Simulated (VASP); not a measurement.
# GaPH2 in VASP: notebook

GaPH2 is run at these levels: PBE+D3(BJ); tasks: single point.

Everything below comes from runs of VASP 6.6.1. Logs are shortened: lines on timing, memory, paths and dates and some standing lists are left out, and cuts for length are marked.

### 1 The cell of the first run

The cell holds a slab with vacuum, 4 atoms: a = 4.033 Å, b = 4.033 Å, c = 32.000 Å, α = 90.00°, β = 90.00°, γ = 120.00°.

### 2 Single point, PBE+D3(BJ)

The input, INCAR:

```
SYSTEM = GaPH2
PREC = Accurate
ENCUT = 400
EDIFF = 1E-6
ISMEAR = 0
SIGMA = 0.02
LREAL = .False.
LASPH = .True.
NELM = 120
ALGO = Normal
ISIF = 2
LWAVE = .False.
LCHARG = .True.
LDIPOL = .True.
IDIPOL = 3
DIPOL = 0.5 0.5 0.501
GGA = PE
IVDW = 12
LELF = .True.
LVHAR = .True.
LVACPOTAV = .True.
NBANDS = 18
GGA_COMPAT = .False.
NELMDL = -8
```

The input, KPOINTS:

```
regular mesh
0
Gamma
  9 9 1
  0 0 0
```

The input, POSCAR:

```
GaPH2
1.0
    4.0330000000      0.0000000000      0.0000000000
   -2.0165000000      3.4926804534      0.0000000000
    0.0000000000      0.0000000000     32.0000000000
Ga P H
1 1 2
Direct
    0.3333333333      0.6666666667      0.5120813133
    0.6666666667      0.3333333333      0.4882631852
    0.3333333333      0.6666666667      0.5594608616
    0.6666666667      0.3333333333      0.4449921116
```

Potentials or basis: VASP PAW PBE potentials, release 64 (Ga_d, P, H).

On the command line:

```
$ cat potpaw_PBE.64/Ga_d/POTCAR potpaw_PBE.64/P/POTCAR potpaw_PBE.64/H/POTCAR > POTCAR
$ mpirun -np 1 vasp_std > vasp.out
```

OUTCAR:

```text
SYSTEM = GaPH2
   PREC = Accurate
   ENCUT = 400
   EDIFF = 1E-6
   ISMEAR = 0
   LREAL = .False.
   LASPH = .True.
   NELM = 120
   ISIF = 2
   GGA = PE
   IVDW = 12
   NELMDL = -8
 IVDW          = 12

 ion  position               nearest neighbor table
   1  0.333  0.667  0.512-   3 1.52   2 2.45   2 2.45   2 2.45
   2  0.667  0.333  0.488-   4 1.38   1 2.45   1 2.45   1 2.45
   3  0.333  0.667  0.559-   1 1.52
   4  0.667  0.333  0.445-   2 1.38

  LATTYP: Found a hexagonal cell.
 ALAT       =     4.0330000000
 C/A-ratio  =     7.9345400446

  Lattice vectors:

 A1 = (   4.0330000000,   0.0000000000,   0.0000000000)
 A2 = (  -2.0165000000,   3.4926804534,   0.0000000000)
 A3 = (   0.0000000000,   0.0000000000,  32.0000000000)

Analysis of symmetry for initial positions (statically):
=====================================================================
 Subroutine PRICEL returns:
 Original cell was already a primitive cell.

 Routine SETGRP: Setting up the symmetry group for a
 hexagonal supercell.

 Subroutine GETGRP returns: Found  6 space group operations
 (whereof  6 operations were pure point group operations)
 out of a pool of 24 trial point group operations.

The static configuration has the point symmetry C_3v.

Analysis of symmetry for dynamics (positions and initial velocities):
=====================================================================
 Subroutine PRICEL returns:
 Original cell was already a primitive cell.

 Routine SETGRP: Setting up the symmetry group for a
 hexagonal supercell.

 Subroutine GETGRP returns: Found  6 space group operations
 (whereof  6 operations were pure point group operations)
 out of a pool of 24 trial point group operations.

The dynamic configuration has the point symmetry C_3v.

 Subroutine INISYM returns: Found  6 space group operations
 (whereof  6 operations are pure point group operations),
 and found     1 'primitive' translations

----------------------------------------------------------------------------------------

                                     Primitive cell

  volume of cell :     450.7514

  direct lattice vectors                    reciprocal lattice vectors
     4.033000000  0.000000000  0.000000000     0.247954376  0.143156526  0.000000000
    -2.016500000  3.492680453  0.000000000     0.000000000  0.286313052  0.000000000
     0.000000000  0.000000000 32.000000000     0.000000000  0.000000000  0.031250000

  length of vectors
     4.033000000  4.033000000 32.000000000     0.286313052  0.286313052  0.031250000

  position of ions in fractional coordinates (direct lattice)
     0.333333333  0.666666667  0.512081313
[... 79 lines left out ...]
   PSTRESS=    0.0 pullay stress
   NELECT =      20.0000    total number of electrons
   NUPDOWN=      -1.0000    fix difference up-down
   EMIN   =  10.00;   EMAX   =-10.00  energy-range for DOS
   EFERMI =   0.00;   METHOD = LEGACY
   ISMEAR =     0;   SIGMA  =   0.02  broadening in eV -4-tet -1-fermi 0-gaus
   EFERMI_NEDOS =   21; number of points for ismear=-14 and -15
   IALGO  =     38    algorithm
   IMIX   =      4    mixing-type and parameters
     AMIX     =   0.40;   BMIX     =  1.00
     AMIX_MAG =   1.60;   BMIX_MAG =  1.00
  volume/ion in A,a.u.               =     112.69       760.46
  Fermi-wavevector in a.u.,A,eV,Ry     =   0.579570  1.095228  4.570214  0.335901
  Thomas-Fermi vector in A             =   1.623330
   LORBIT       =      0    0 simple, 1 ext, 2 COOP (PROOUT), +10 PAW based schemes
   GGA     = PE    functional components
   LHFCALC =     F    Hartree Fock is set to
   AEXX    =    0.0000 exact exchange contribution
   IVDW    =    12    specifies the selected vdW correction
   LEPSILON=     F    determine dielectric tensor
   LRPA    =     F    only Hartree local field effects (RPA)
 non-spin polarized calculation
 Gauss-broadening in eV      SIGMA  =   0.02
  energy-cutoff  :      400.00
  volume of cell :      450.75
 maximum number of plane-waves:      8277
 NGX is ok and might be reduce to    28
   NGX = 13   NGY = 13   NGZ =105

 dipolmoment           0.000000      0.000000     -0.000007 electrons x Angstroem

 number of electron      19.9999995 magnetization

 dipolmoment           0.000000      0.000000      0.107459 electrons x Angstroem

 Free energy of the ion-electron system (eV)
  ---------------------------------------------------
  ext. energy  EPLUGINS =         0.00000000
  ---------------------------------------------------
  free energy    TOTEN  =       -15.36650392 eV

  energy without entropy =      -15.36650392  energy(sigma->0) =      -15.36650392

 E-fermi :  -4.4921     XC(G=0):  -1.5240

 val. band max:       -4.6248353875   @ k =   0.0000   0.0000   0.0000
 cond. band min:      -2.6179467241   @ k =   0.0000   0.0000   0.0000
 fundamental gap:      2.0068886634
 Fermi energy:        -4.4921321908

 k-point     1 :       0.0000    0.0000    0.0000
  band No.  band energies     occupation
      1     -18.2360      2.00000
      2     -18.1994      2.00000
      3     -18.1994      2.00000
      4     -18.0780      2.00000
      5     -18.0780      2.00000
      6     -15.4961      2.00000
[... 229 lines left out ...]
      5     -18.0881      2.00000
      6     -14.2794      2.00000
[... 10 lines left out ...]
     17       3.8350      0.00000
     18       4.1584      0.00000

------------------------ aborting loop because EDIFF is reached ----------------------------------------

 Edisp (eV)   -0.32872

 E8    (eV) :    -0.1345

  FORCE on cell =-STRESS in cart. coord.  units (eV):
  Direction    XX          YY          ZZ          XY          YZ          ZX
  --------------------------------------------------------------------------------------
  -------------------------------------------------------------------------------------
  Total      -2.10035    -2.10035     1.77400     0.00000    -0.00000     0.00000
  in kB      -7.46561    -7.46561     6.30560     0.00000    -0.00000     0.00000
  external pressure =       -2.88 kB  Pullay stress =        0.00 kB

 VOLUME and BASIS-vectors are now :
 -----------------------------------------------------------------------------
  energy-cutoff  :      400.00
  volume of cell :      450.75
      direct lattice vectors                 reciprocal lattice vectors
     4.033000000  0.000000000  0.000000000     0.247954376  0.143156526  0.000000000
    -2.016500000  3.492680453  0.000000000     0.000000000  0.286313052  0.000000000
     0.000000000  0.000000000 32.000000000     0.000000000  0.000000000  0.031250000

 POSITION                                       TOTAL-FORCE (eV/Angst)
 -----------------------------------------------------------------------------------
     -0.00000      2.32845     16.38660         0.000000     -0.000000     -0.789006
      2.01650      1.16423     15.62442        -0.000000      0.000000      0.979116
     -0.00000      2.32845     17.90275        -0.000000      0.000000      0.619270
      2.01650      1.16423     14.23975        -0.000000      0.000000     -0.809380
 -----------------------------------------------------------------------------------
    total drift:                                0.000004     -0.000002     -0.000781

  FREE ENERGIE OF THE ION-ELECTRON SYSTEM (eV)
  ---------------------------------------------------
  free  energy   TOTEN  =       -15.6952224292 eV

  energy  without entropy=      -15.6952224292  energy(sigma->0) =      -15.69522243

 vacuum level on the upper side and lower side of the slab         1.619         0.239
```

OSZICAR:

```text
N       E                     dE             d eps       ncg     rms          rms(c)
DAV:   1     0.794077301929E+02    0.79408E+02   -0.67274E+03   528   0.626E+02
DAV:   2    -0.667856279716E+01   -0.86086E+02   -0.83395E+02   508   0.154E+02
DAV:   3    -0.159078308861E+02   -0.92293E+01   -0.91873E+01   582   0.512E+01
[... 19 lines left out ...]
DAV:  23    -0.153664907518E+02   -0.22533E-04   -0.94981E-07   456   0.374E-03    0.819E-04
DAV:  24    -0.153665002625E+02   -0.95107E-05   -0.31936E-07   426   0.243E-03    0.495E-04
DAV:  25    -0.153665023832E+02   -0.21207E-05   -0.62820E-08   418   0.107E-03    0.245E-04
DAV:  26    -0.153665036314E+02   -0.12483E-05   -0.29071E-08   382   0.839E-04    0.161E-04
DAV:  27    -0.153665039194E+02   -0.28796E-06   -0.85541E-09   432   0.467E-04
   1 F= -.15695222E+02 E0= -.15695222E+02  d E =-.211341E-22
```

Wall time 2.7 min (1 thread of Intel Xeon 8481C, shared host); peak memory 0.44 GiB.

Results:

| Item | Value |
| --- | --- |
| Free energy | -15.6952 eV |
| Largest force | 0.979 eV/Å |
| Band gap on the k mesh | 2.01 eV |
| Dispersion energy per atom | -0.082 eV |

Forces in eV/Å, atoms in the order of the input:
```
Ga   0.000  0.000 -0.789
P    0.000  0.000  0.979
H    0.000  0.000  0.619
H    0.000  0.000 -0.809
```

### 3 Single point, PBE+D3(BJ)

The input, INCAR:

```
PREC = Accurate
ENCUT = 400
EDIFF = 1E-6
ISMEAR = 0
SIGMA = 0.02
LREAL = F
LASPH = T
NELM = 120
ALGO = Normal
ISIF = 2
LWAVE = F
LCHARG = F
LDIPOL = T
IDIPOL = 3
DIPOL = 0.5 0.5 0.501
GGA = PE
IVDW = 12
NBANDS = 18
GGA_COMPAT = F
NELMDL = -8
```

The input, KPOINTS:

```
Automatic mesh
0
Gamma
  9 9 1
```

The input, POSCAR:

```
GaPH2
1.0
    4.0330000000      0.0000000000      0.0000000000
   -2.0165000000      3.4926804534      0.0000000000
    0.0000000000      0.0000000000     32.0000000000
Ga P H
1 1 2
Direct
    0.3333333333      0.6666666667      0.5131332481
    0.6666666667      0.3333333333      0.4867726990
    0.3333333333      0.6666666667      0.5655702366
    0.6666666667      0.3333333333      0.4388827366
```

Potentials or basis: VASP PAW PBE potentials, release 64 (Ga_d, P, H).

On the command line:

```
$ cat potpaw_PBE.64/Ga_d/POTCAR potpaw_PBE.64/P/POTCAR potpaw_PBE.64/H/POTCAR > POTCAR
$ mpirun -np 1 vasp_std > vasp.out
```

Run time: 1.9 min. Hardware: 1 thread of Intel Xeon 8481C, shared host; peak memory 0.44 GiB.

It converged, with:

```yaml
Free_energy: -15.4900 eV
Largest_force: 1.723 eV/Å
Band_gap_on_the_k_mesh: 2.03 eV
Dispersion_energy_per_atom: -0.080 eV
```

Forces on the atoms (eV/Å):
```
Ga   0.000  0.000  0.474
P    0.000  0.000 -0.900
H    0.000  0.000 -1.296
H    0.000  0.000  1.723
```

Levels at points of the mesh, in eV from the valence-band top:
| k point | band 6 | band 7 | band 8 | band 9 | band 10 | band 11 | band 12 | band 13 | band 14 | band 15 |
| --- | --- | --- | --- | --- | --- | --- | --- | --- | --- | --- |
| (0.00, 0.00, 0.00) | -10.66 | -5.35 | -1.93 | 0.00 | 0.00 | 2.03 | 3.64 | 4.83 | 5.07 | 5.07 |

(Part 1 of 2 ends here.)
